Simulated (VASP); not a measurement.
Input of a VASP 6.6.1 run:

The input POSCAR:

```
CdTe
1.0
    0.0000000000      3.1916270031      3.1916270031
    3.1916270031      0.0000000000      3.1916270031
    3.1916270031      3.1916270031      0.0000000000
Cd Te
1 1
Direct
    0.0000000000      0.0000000000      0.0000000000
    0.2500000000      0.2500000000      0.2500000000
```

File INCAR.step1:

```
  PREC = Accurate
  ENCUT = 550
  ISMEAR = 0
  SIGMA = 0.02
  LREAL = False
  LASPH = True
  NELM = 120
  NBANDS = 16
  GGA = PE
  ALGO = Normal
  EDIFF = 1E-5
  LWAVE = True
  LCHARG = False
  GGA_COMPAT = False
```

INCAR.step2

```
  PREC = Accurate
  ENCUT = 550
  EDIFF = 1E-6
  ISMEAR = 0
  SIGMA = 0.02
  LREAL = False
  LASPH = True
  NELM = 120
  ALGO = Normal
  ISIF = 2
  LWAVE = False
  LCHARG = False
  METAGGA = R2SCAN
  LMIXTAU = True
  LUSE_VDW = True
  IVDW_NL = 2
  BPARAM = 11.95
  CPARAM = 0.0093
  NBANDS = 16
  ISTART = 1
  GGA_COMPAT = False
```

KPOINTS

```
regular mesh
0
Gamma
  8 8 8
```

Potentials or basis: VASP PAW PBE potentials, release 64 (Cd, Te).

The run is started by

```console
$ cat potpaw_PBE.64/Cd/POTCAR potpaw_PBE.64/Te/POTCAR > POTCAR
$ cp INCAR.step1 INCAR
$ mpirun -np 1 vasp_std > vasp.out
$ cp INCAR.step2 INCAR
$ mpirun -np 1 vasp_std > vasp.out
```

Q: Estimate the pressure.

A: 3.4 GPa.

Q: Estimate the band gap on the k mesh.

A: 1.38 eV.

Caveat: the cell stands under pressure; the PAW data sets were made with another functional, which shifts forces and pressure a little; spin-orbit coupling is left out, which moves the levels of the heavy elements. r2SCAN opens gaps a little over a GGA but as a rule still falls short of measured ones.

Timing: the VASP run behind this (2 atoms in its input) took 2.5 min of wall time on one MPI rank of Intel Xeon 8481C. The host was shared with other jobs.
